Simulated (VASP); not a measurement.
## AlGa3P4: single point with PBE0

Crystal: AlGa3P4.

```
Al P Ga
1.0
     5.45885    0.00000    0.00000
     0.00000    5.45885    0.00000
     0.00000    0.00000    5.45885
Al P Ga
1 4 3
Direct
  0.00000 0.00000 0.00000
  0.24999 0.24999 0.24999
  0.75001 0.75001 0.24999
  0.75001 0.24999 0.75001
  0.24999 0.75001 0.75001
  0.50000 0.50000 0.00000
  0.50000 0.00000 0.50000
  0.00000 0.50000 0.50000
```

```json
{"Program": "VASP 6.6.1", "Task": "single point", "Functional": "PBE0", "Potentials or basis": "VASP PAW PBE potentials, release 64 (Al, P, Ga_d)", "Cutoff": "520 eV", "k mesh": "4 × 4 × 4", "Occupations": "gaussian, width 0.01 eV", "Spin": "no spin polarisation"}
```

The pressure is 0.1 GPa. The band gap on the k mesh is 2.99 eV.

Levels at points of the mesh, in eV from the valence-band top:
| k point | band 28 | band 29 | band 30 | band 31 | band 32 | band 33 | band 34 | band 35 |
| --- | --- | --- | --- | --- | --- | --- | --- | --- |
| (0.00, 0.00, 0.00) | -2.79 | 0.00 | 0.00 | 0.00 | 2.99 | 2.99 | 2.99 | 3.18 |
| (0.50, 0.00, 0.00) | -1.80 | -1.80 | -1.65 | -1.65 | 3.71 | 3.86 | 5.33 | 5.40 |
| (0.50, 0.50, 0.00) | -1.23 | -1.23 | -1.23 | -1.14 | 4.70 | 4.87 | 4.87 | 5.12 |
| (0.50, 0.50, 0.50) | -1.11 | -1.06 | -1.06 | -1.06 | 3.22 | 3.22 | 3.22 | 4.21 |

It took 20 min on 4 MPI ranks on Intel(R) Xeon(R) 6975P-C (Granite Rapids), with other jobs on the host, peak memory 0.33 GiB a rank.

Caveat: the PAW data sets were made with another functional, which shifts forces and pressure a little. A k mesh can miss the band edges.
